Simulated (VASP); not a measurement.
Write the native input for VASP 6.6.1 that does the following.

```
Task                   : single point
Functional             : PBE
Potentials or basis    : VASP PAW PBE potentials, release 64 (Hf_pv, H)
Cutoff                 : 500 eV
k mesh                 : 4 × 4 × 4
Occupations            : gaussian, width 0.2 eV
Spin                   : no spin polarisation
Dipole correction      : no
Further INCAR settings : ALGO = Normal; EDIFF = 1e-06; NBANDS = 26
```

The structure of Hf3H4 lies in POSCAR:

```
Hf3H4
1.0
    4.4623664977      0.0000000000      0.0000000000
    0.0000000000      4.4623664977      0.0000000000
    0.0000000000      0.0000000000      4.4623664977
Hf H
3 4
Direct
    0.0000000000      0.0000000000      0.5000000000
    0.5000000000      0.0000000000      0.0000000000
    0.0000000000      0.5000000000      0.0000000000
    0.2903805564      0.7096194436      0.2903805564
    0.7096194436      0.2903805564      0.2903805564
    0.2903805564      0.2903805564      0.7096194436
    0.7096194436      0.7096194436      0.7096194436
```

The cell was generated, and may not be a known phase.

The input as run:

INCAR

```
SYSTEM = Hf3H4
PREC = Accurate
ENCUT = 500
EDIFF = 1E-6
ISMEAR = 0
SIGMA = 0.2
LREAL = .FALSE.
LASPH = .TRUE.
NELM = 120
ALGO = Normal
ISIF = 2
LWAVE = .FALSE.
LCHARG = .FALSE.
GGA = PE
NBANDS = 26
GGA_COMPAT = .FALSE.
```

KPOINTS

```
regular mesh
0
G
  4 4 4
  0 0 0
```

Potentials or basis: VASP PAW PBE potentials, release 64 (Hf_pv, H).

Run with:

```bash
$ cat potpaw_PBE.64/Hf_pv/POTCAR potpaw_PBE.64/H/POTCAR > POTCAR
$ mpirun -np 1 vasp_std > vasp.out
```

It gave:

```json
{
  "Pressure": "-1.2 GPa",
  "Largest force": "0.059 eV/Å",
  "Band gap on the k mesh": "zero (bands 17 and 18 overlap by 0.48 eV)"
}
```

Caveat: spin-orbit coupling is left out, which moves the levels of the heavy elements.

Wall time 40 s on 1 thread of Intel Xeon 8481C, on a shared host, peak memory 0.21 GiB.
